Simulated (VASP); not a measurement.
# Ni: single point with LDA

Ni:

```
Ni
1.0
     0.00000    1.71044    1.71044
     1.71044    0.00000    1.71044
     1.71044    1.71044    0.00000
Ni
1
Cartesian
  0.0000 0.0000 0.0000
```

| Quantity | Value |
| --- | --- |
| Program | VASP 6.6.1 |
| Task | single point |
| Functional | LDA |
| Potentials or basis | VASP PAW LDA potentials, release 64 (Ni) |
| Cutoff | 600 eV |
| k mesh | 16 × 16 × 16 |
| Occupations | fermi-dirac, width 0.3 eV |
| Spin | no spin polarisation |

```yaml
Pressure: 2.7 GPa
Band_gap_on_the_k_mesh: zero (band 5 reaches 10.32 eV, above the bottom of band 6 at 9.22 eV)
```

Levels at points of the mesh, in eV from the Fermi level:
```tsv
k point	band 3	band 4	band 5	band 6	band 7	band 8
(0.00, 0.00, 0.00)	-2.30	-2.30	-1.04	-1.04	24.44	28.88
(0.50, 0.00, 0.00)	-2.35	-0.43	-0.20	-0.20	6.50	22.91
(0.50, 0.50, 0.00)	-0.21	0.01	0.01	2.50	10.15	15.56
```

Run time: 27 s on 1 thread of Intel Xeon 8259CL, with other jobs on the host, peak memory 0.13 GiB.

Caveat: the run has no spin polarisation. Spin polarisation is off, so any magnetic state and its effect on volume and gap are missing.
